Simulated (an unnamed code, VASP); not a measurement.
## Two plane-wave programs on WSO

```
W O S
1.0
     3.03695    0.00000    0.00000
    -1.51847    2.63008    0.00000
     0.00000    0.00000   30.21242
W O S
1 1 1
Cartesian
  0.0000 1.7534 9.1564
  1.5185 0.8767 10.2966
  1.5185 0.8767 7.5470
```

Change from the starting cell: hydrostatic strain +1.5%.

Alike in both runs: task single point; functional PBE; k mesh 12 × 12 × 1; occupations fermi-dirac, width 0.02 eV; no spin polarisation.

|  | VASP | unnamed code |
| --- | --- | --- |
| version | VASP 6.6.1 | unnamed code |
| potentials or method | VASP PAW PBE potentials, release 64 (W_sv, O, S) | plane waves, PAW |
| plane-wave cutoff (eV) | 520 | 420 |
| valence electrons in the cell | 26 | 26 |

The unnamed code gave:

* gap on the k mesh at the Fermi level (eV): 1.22
* rms of the force components (eV/Å): 0.165

Q: Estimate VASP's values.

A: gap on the k mesh at the Fermi level (eV): 1.22; rms of the force components (eV/Å): 0.206.

Atom by atom the forces differ by 0.064 eV/Å (rms over components). With one functional, cell and mesh, what is left measures potentials, basis and numerics. The unnamed code's warnings: xc potential rough in thin density.

Spin-orbit coupling is off throughout.

How long it took:

- unnamed code: 4 s of wall time on 4 threads of an Arm Neoverse V1, started by `dft run input.yaml --threads 4 --pin off --max-ram 5529MiB --backend cpu --events-out ev --progress --plain --runs-dir out`.

Each run was timed once on a host shared with other jobs, which can slow it. A run may also have computed things that aren't shown. The unnamed code was a development build. These times show the scale of the cost.
